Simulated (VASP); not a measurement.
Here is a VASP 6.6.1 calculation.

INCAR

```
SYSTEM = BiP
ALGO = Normal
EDIFF = 1E-7
ENCUT = 520
GGA = PS
ISIF = 2
ISMEAR = 0
LASPH = .True.
LCHARG = .False.
LREAL = .False.
LWAVE = .False.
NBANDS = 17
NELM = 100
PREC = Accurate
SIGMA = 0.05
```

The input KPOINTS:

```
k-points
0
Gamma
  10 10 8
  0 0 0
```

File POSCAR:

```
BiP
1.0
    3.8503612769      0.0000000000      0.0000000000
   -1.9251806384      3.3345106795      0.0000000000
    0.0000000000      0.0000000000      3.7439277789
Bi P
1 1
Direct
    0.0000000000      0.0000000000      0.0000000000
    0.6666666667      0.3333333333      0.5000000000
```

Potentials or basis: VASP PAW PBE potentials, release 64 (Bi_d, P).

Run with:

```sh
$ cat potpaw_PBE.64/Bi_d/POTCAR potpaw_PBE.64/P/POTCAR > POTCAR
$ mpirun -np 1 vasp_std > vasp.out
```

Predict the band gap on the k mesh.

zero (bands 10 and 11 overlap by 3.09 eV).

What does it give for the pressure?

0.0 GPa.

Caveat: the PAW data sets were made with another functional, which shifts forces and pressure a little; spin-orbit coupling is left out, which moves the levels of the heavy elements.

Cost: the PBEsol single point behind this (2 atoms in its input) took 25 s of wall time on one MPI rank of Intel Xeon 6975P-C (Granite Rapids). The host was shared with other jobs, which can slow a run.
